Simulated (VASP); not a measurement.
# LiCu (P1) in VASP: single point with PBE

Aim: the single point of LiCu with PBE.

All numbers are computed with VASP 6.6.1; they aren't measurements. Logs are shortened: lines on timing, memory, paths and dates and some standing lists are left out, and cuts for length are marked.

**1. The cell of the first run**

The typed cell holds 2 atoms: a = 4.137 Å, b = 4.027 Å, c = 4.013 Å, α = 58.96°, β = 57.06°, γ = 59.10°.

**2. Single point, PBE**

INCAR reads:

```
PREC = Accurate
ENCUT = 750
EDIFF = 1E-6
ISMEAR = -1
SIGMA = 0.15
LREAL = F
LASPH = T
NELM = 120
ALGO = Normal
ISIF = 2
LWAVE = F
LCHARG = F
GGA = PE
NBANDS = 14
GGA_COMPAT = F
```

KPOINTS reads:

```
Automatic mesh
0
Gamma
  2 2 2
  0.5 0.5 0.5
```

POSCAR reads:

```
LiCu
1.0
   -2.9659660000      0.0415430000      2.8832870000
   -0.0581540000      2.8277310000      2.8666760000
   -2.8965780000      2.7749540000      0.1109310000
Cu Li
1 1
Direct
    0.1293790000      0.7887530000      0.1115850000
    0.3694570000      1.0238930000      0.3793490000
```

Potentials or basis: VASP PAW PBE potentials, release 64 (Cu, Li_sv).

Launch:

```sh
$ cat potpaw_PBE.64/Cu/POTCAR potpaw_PBE.64/Li_sv/POTCAR > POTCAR
$ mpirun -np 1 vasp_std > vasp.out
```

OUTCAR:

```text
PREC = Accurate
   ENCUT = 750
   EDIFF = 1E-6
   ISMEAR = -1
   LREAL = F
   LASPH = T
   NELM = 120
   ISIF = 2
   GGA = PE

 ion  position               nearest neighbor table
   1  0.129  0.789  0.112-   2 2.33   2 2.49   2 2.50   2 2.50
   2  0.369  0.024  0.379-   1 2.33   1 2.49   1 2.50   1 2.50

  LATTYP: Found a triclinic cell.
 ALAT       =     3.9564588612
 B/A-ratio  =     1.0178465215
 C/A-ratio  =     0.9841833317
 COS(alpha) =     0.0141656575
 COS(beta)  =     0.4737571158
 COS(gamma) =     0.4948243843

  Lattice vectors:

 A1 = (   2.8384240000,   0.0527770000,   2.7557450000)
 A2 = (  -0.0581540000,   2.8277310000,   2.8666760000)
 A3 = (  -0.0693880000,  -2.7334110000,   2.7723560000)

Analysis of symmetry for initial positions (statically):
=====================================================================
 Subroutine PRICEL returns:
 Original cell was already a primitive cell.

 Routine SETGRP: Setting up the symmetry group for a
 triclinic supercell.

 Subroutine GETGRP returns: Found  1 space group operations
 (whereof  1 operations were pure point group operations)
 out of a pool of  2 trial point group operations.

The static configuration has the point symmetry C_1 .

Analysis of symmetry for dynamics (positions and initial velocities):
=====================================================================
 Subroutine PRICEL returns:
 Original cell was already a primitive cell.

 Routine SETGRP: Setting up the symmetry group for a
 triclinic supercell.

 Subroutine GETGRP returns: Found  1 space group operations
 (whereof  1 operations were pure point group operations)
 out of a pool of  2 trial point group operations.

The dynamic configuration has the point symmetry C_1 .

 Subroutine INISYM returns: Found  1 space group operations
 (whereof  1 operations are pure point group operations),
 and found     1 'primitive' translations

----------------------------------------------------------------------------------------

                                     Primitive cell

  volume of cell :      45.4699

  direct lattice vectors                    reciprocal lattice vectors
    -2.965966000  0.041543000  2.883287000    -0.168050022 -0.182474710  0.176586616
    -0.058154000  2.827731000  2.866676000     0.175861117  0.176438812  0.178361813
    -2.896578000  2.774954000  0.110931000    -0.176690003  0.183303596 -0.184397711

  length of vectors
     4.136668232  4.027067889  4.012834347     0.304500678  0.306383295  0.314359796

  position of ions in fractional coordinates (direct lattice)
     0.129379000  0.788753000  0.111585000
     0.369457000  0.023893000  0.379349000

  ion indices of the primitive-cell ions
   primitive index   ion index
                 1           1
                 2           2

----------------------------------------------------------------------------------------

 KPOINTS: Automatic mesh

Automatic generation of k-mesh.
 Grid dimensions read from file:
 generate k-points for:    2    2    2

 Generating k-lattice:

  Cartesian coordinates                     Fractional coordinates (reciprocal lattice)
    -0.084025011 -0.091237355  0.088293308     0.500000000 -0.000000000 -0.000000000
     0.087930558  0.088219406  0.089180906     0.000000000  0.500000000 -0.000000000
    -0.088345001  0.091651798 -0.092198855     0.000000000  0.000000000  0.500000000

  Length of vectors
     0.152250339  0.153191647  0.157179898

  Shift w.r.t. Gamma in fractional coordinates (k-lattice)
     0.500000000  0.500000000  0.500000000

 Subroutine IBZKPT returns following result:
 ===========================================

 Found      4 irreducible k-points:

 Following reciprocal coordinates:
            Coordinates               Weight
  0.250000  0.250000  0.250000      2.000000
 -0.250000  0.250000  0.250000      2.000000
  0.250000 -0.250000  0.250000      2.000000
 -0.250000 -0.250000  0.250000      2.000000
   k-points           NKPTS =      4   k-points in BZ     NKDIM =      4   number of bands    NBANDS=     14
   number of dos      NEDOS =    301   number of ions     NIONS =      2
   total plane-waves  NPLWV =  51840
   dimension x,y,z NGX =    40 NGY =   36 NGZ =   36
   dimension x,y,z NGXF=    80 NGYF=   72 NGZF=   72
   ions per type =               1   1
   NGX,Y,Z   is equivalent  to a cutoff of  16.08, 14.86, 14.91 a.u.
   NGXF,Y,Z  is equivalent  to a cutoff of  32.15, 29.72, 29.83 a.u.
 SYSTEM =  unknown system
   PREC   = accura    normal or accurate (medium, high low for compatibility)
   ISTART =      0    job   : 0-new  1-cont  2-samecut
   ICHARG =      2    charge: 1-file 2-atom 10-const
   ISPIN  =      1    spin polarized calculation?
   LNONCOLLINEAR =      F non collinear calculations
   LSORBIT =      F    spin-orbit coupling
   LASPH  =      T    aspherical Exc in radial PAW
   ENCUT  =  750.0 eV  55.12 Ry    7.42 a.u.   9.24  8.99  8.96*2*pi/ulx,y,z
   NELM   =    120;   NELMIN=  2; NELMDL= -5     # of ELM steps
   EDIFF  = 0.1E-05   stopping-criterion for ELM
   LREAL  =      F    real-space projection
   EDIFFG = 0.1E-04   stopping-criterion for IOM
   NSW    =      0    number of steps for IOM
   IBRION =     -1    ionic relax: 0-MD 1-quasi-New 2-CG
   NFREE  =      0    steps in history (QN), initial steepest desc. (CG)
   ISIF   =      2    stress and relaxation
   ISYM   =      2    0-nonsym 1-usesym 2-fastsym
   POTIM  = 0.5000    time-step for ionic-motion
   TEBEG  =    0.0;   TEEND  =   0.0 temperature during run
   PSTRESS=    0.0 pullay stress
   NELECT =      14.0000    total number of electrons
   NUPDOWN=      -1.0000    fix difference up-down
   EMIN   =  10.00;   EMAX   =-10.00  energy-range for DOS
   EFERMI =   0.00;   METHOD = LEGACY
   ISMEAR =    -1;   SIGMA  =   0.15  broadening in eV -4-tet -1-fermi 0-gaus
   EFERMI_NEDOS =   21; number of points for ismear=-14 and -15
   IALGO  =     38    algorithm
   IMIX   =      4    mixing-type and parameters
     AMIX     =   0.40;   BMIX     =  1.00
     AMIX_MAG =   1.60;   BMIX_MAG =  1.00
  volume/ion in A,a.u.               =      22.73       153.42
  Fermi-wavevector in a.u.,A,eV,Ry     =   1.105460  2.089016 16.626883  1.222041
  Thomas-Fermi vector in A             =   2.241947
   LORBIT       =      0    0 simple, 1 ext, 2 COOP (PROOUT), +10 PAW based schemes
   GGA     = PE    functional components
   LHFCALC =     F    Hartree Fock is set to
   AEXX    =    0.0000 exact exchange contribution
   IVDW    =     0    specifies the selected vdW correction
   LEPSILON=     F    determine dielectric tensor
   LRPA    =     F    only Hartree local field effects (RPA)
 non-spin polarized calculation
  energy-cutoff  :      750.00
  volume of cell :       45.47
 maximum number of plane-waves:      2140
 NGX is ok and might be reduce to    40
   NGX = 19   NGY = 17   NGZ = 17

 number of electron      14.0000003 magnetization

 Free energy of the ion-electron system (eV)
  ---------------------------------------------------
  ext. energy  EPLUGINS =         0.00000000
  ---------------------------------------------------
  free energy    TOTEN  =        -4.23676036 eV

  energy without entropy =       -4.23383553  energy(sigma->0) =       -4.23529795

 E-fermi :   0.7526     XC(G=0):  -7.7878

 val. band max:       -0.2952247034   @ k =  -0.2500   0.2500   0.2500
 cond. band min:       1.7230406501   @ k =  -0.2500   0.2500   0.2500
 fundamental gap:      2.0182653535
 Fermi energy:         0.7526011765

 k-point     1 :       0.2500    0.2500    0.2500
  band No.  band energies     occupation
      1     -45.4610      2.00000
      2      -2.7417      2.00000
      3      -1.1212      1.99999
      4      -1.0756      1.99999
      5      -1.0582      1.99999
      6      -0.9105      1.99997
      7      -0.8961      1.99997
      8       3.7599      0.00000
      9       7.2917      0.00000
     10       7.5179      0.00000
     11      10.3889      0.00000
     12      10.9630      0.00000
     13      11.4649      0.00000
     14      12.3438      0.00000

 k-point     2 :      -0.2500    0.2500    0.2500
  band No.  band energies     occupation
      1     -45.4605      2.00000
      2      -1.3743      2.00000
      3      -1.1060      1.99999
      4      -1.0328      1.99999
      5      -0.9834      1.99998
      6      -0.8215      1.99994
      7      -0.2952      1.99815
      8       1.7230      0.00309
      9       4.3416      0.00000
     10       5.2297      0.00000
     11       8.5715      0.00000
     12      10.4494      0.00000
     13      12.9597      0.00000
     14      14.3110      0.00000

 k-point     3 :       0.2500   -0.2500    0.2500
  band No.  band energies     occupation
      1     -45.4605      2.00000
      2      -1.4117      2.00000
      3      -1.1004      1.99999
      4      -1.0427      1.99999
      5      -0.9830      1.99998
      6      -0.8200      1.99994
      7      -0.3964      1.99906
      8       1.8814      0.00108
      9       3.9237      0.00000
     10       5.4789      0.00000
     11       8.8717      0.00000
     12      10.9743      0.00000
     13      13.0731      0.00000
     14      14.2681      0.00000

 k-point     4 :      -0.2500   -0.2500    0.2500
  band No.  band energies     occupation
      1     -45.4604      2.00000
      2      -1.3197      2.00000
      3      -1.1197      1.99999
      4      -1.0187      1.99999
      5      -0.9642      1.99998
      6      -0.8160      1.99994
      7      -0.3203      1.99844
      8       1.9761      0.00057
      9       4.1551      0.00000
     10       4.9656      0.00000
     11       8.3389      0.00000
     12      10.9317      0.00000
     13      12.5486      0.00000
     14      14.1647      0.00000

------------------------ aborting loop because EDIFF is reached ----------------------------------------

  FORCE on cell =-STRESS in cart. coord.  units (eV):
  Direction    XX          YY          ZZ          XY          YZ          ZX
  --------------------------------------------------------------------------------------
  -------------------------------------------------------------------------------------
  Total        0.0483732     -0.0136130      0.0978342      0.6939276     -1.3286261      1.1661709
  in kB        1.7044810     -0.4796678      3.4472873     24.4512530    -46.8155093     41.0912329
  external PRESSURE =       1.5573668 kB  Pullay stress =       0.0000000 kB

 VOLUME and BASIS-vectors are now :
 -----------------------------------------------------------------------------
  energy-cutoff  :      750.00
  volume of cell :       45.47
      direct lattice vectors                 reciprocal lattice vectors
    -2.965966000  0.041543000  2.883287000    -0.168050022 -0.182474710  0.176586616
    -0.058154000  2.827731000  2.866676000     0.175861117  0.176438812  0.178361813
    -2.896578000  2.774954000  0.110931000    -0.176690003  0.183303596 -0.184397711

 POSITION                                       TOTAL-FORCE (eV/Angst)
 -----------------------------------------------------------------------------------
     -0.75282      2.54540      2.64651        -0.040576      0.068011     -0.321061
     -2.19600      1.13559      1.17583         0.040576     -0.068011      0.321061
 -----------------------------------------------------------------------------------
    total drift:                               -0.000286     -0.000327     -0.000238

  FREE ENERGIE OF THE ION-ELECTRON SYSTEM (eV)
  ---------------------------------------------------
  free  energy   TOTEN  =        -4.2367603618 eV

  energy  without entropy=       -4.2338355282  energy(sigma->0) =       -4.23529795
```

It took 7.3 s on 1 thread of Intel Xeon 6975P-C (Granite Rapids), shared host; peak memory 0.21 GiB.

Results:

| Item | Value |
| --- | --- |
| Free energy | -4.2368 eV |
| Pressure | 0.2 GPa |
| Largest force | 0.331 eV/Å |
| Band gap on the k mesh | 2.02 eV, direct |

Forces on the atoms (eV/Å):
```
Cu  -0.041  0.068 -0.321
Li   0.041 -0.068  0.321
```

Caveat: the k points lie up to 0.99 Å⁻¹ apart. A k mesh can miss the band edges.
